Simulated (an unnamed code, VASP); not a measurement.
GaN: VASP beside the unnamed code

INCAR

```
SYSTEM = GaN
PREC = Accurate
ENCUT = 520
EDIFF = 1E-6
ISMEAR = 0
SIGMA = 0.04
LREAL = .FALSE.
LASPH = .TRUE.
NELM = 120
ALGO = Normal
ISIF = 2
LWAVE = .FALSE.
LCHARG = .FALSE.
LDIPOL = .TRUE.
IDIPOL = 3
DIPOL = 0.5 0.5 0.641
GGA = PS
IVDW = 12
NBANDS = 16
GGA_COMPAT = .FALSE.
NELMDL = -8
```

Contents of KPOINTS:

```
regular mesh
0
G
  12 12 1
  0 0 0
```

POSCAR

```
GaN
1.0
    3.1477922019      0.0000000000      0.0000000000
   -1.5738961010      2.7260680127      0.0000000000
    0.0000000000      0.0000000000     21.3200000000
Ga N
1 1
Direct
    0.0000000000      0.0000000000      0.6401648345
    0.3333333333      0.6666666667      0.6421193117
```

Input for the unnamed code:

```yaml
crystal:
  lattice:
    - [3.1477922019, 0.0, 0.0]
    - [-1.573896101, 2.7260680127, 0.0]
    - [0.0, 0.0, 21.32]
  atoms:
    - { symbol: Ga, position: [0.0, 0.0, 0.6401648345] }
    - { symbol: "N", position: [0.3333333333, 0.6666666667, 0.6421193117] }
basis:
  ecutwfc: 420
kpoints:
  mp_grid: { grid: [12, 12, 1] }
hamiltonian:
  xc: pbesol
  dispersion: d3bj
  pseudopotentials: { kind: paw, paw: { folder: soft_1 } }
scf:
  occupations: { method: gaussian, width: 0.04 }
  n_extra_bands: 6
  max_iter: 160
output:
  forces: true
  eigenvalues: true
  write_density: true
  write_potential: true
  elf: true
  volumetric_format: npy
efield:
  axis: 3
  dipole_correction: true
```

Alike in both runs: task single point; functional PBEsol; dispersion D3(BJ); k mesh 12 × 12 × 1; occupations gaussian, width 0.04 eV; no spin polarisation.

```csv
,VASP,unnamed code
version,VASP 6.6.1,unnamed code
potentials or method,"VASP PAW PBE potentials, release 64 (Ga_d, N), cutoff 520 eV","scalar-relativistic, plane waves, PAW"
valence electrons in the cell,18,18
```

|  | VASP | unnamed code | unnamed code less VASP |
| --- | --- | --- | --- |
| gap on the k mesh at the Fermi level (eV) | 2.52 | 2.51 | -0.004 |
| least direct gap on the mesh (eV) | 2.68 | 2.67 | -0.012 |
| rms of the force components (eV/Å) | 0.086 | 0.083 | -0.0030 |

VASP's potentials were made for PBE, not for PBEsol, and the unnamed code warns of the same on its side. Atom by atom the forces differ by 0.003 eV/Å (rms over components). The unnamed code's warnings: xc potential rough in thin density.

Cost of the runs:

|  | VASP | unnamed code |
| --- | --- | --- |
| wall time | not given | 2.2 s |
| run on | 1 core | 2 threads |
| processor | Intel Xeon Platinum 8259CL (Skylake/Cascade Lake) | Intel Xeon 6975P-C (Granite Rapids) |
| launch command | `mpirun -np 1 vasp_std > vasp.out` | `dft run input.yaml --threads 2 --pin off --max-ram 5120MiB --backend cpu --events-out ev --progress --plain --runs-dir out` |

Each time is that of a single run on a shared host, so it is rough. A time includes anything else that the run computed. The unnamed code was a development build. These times show the scale of the cost.
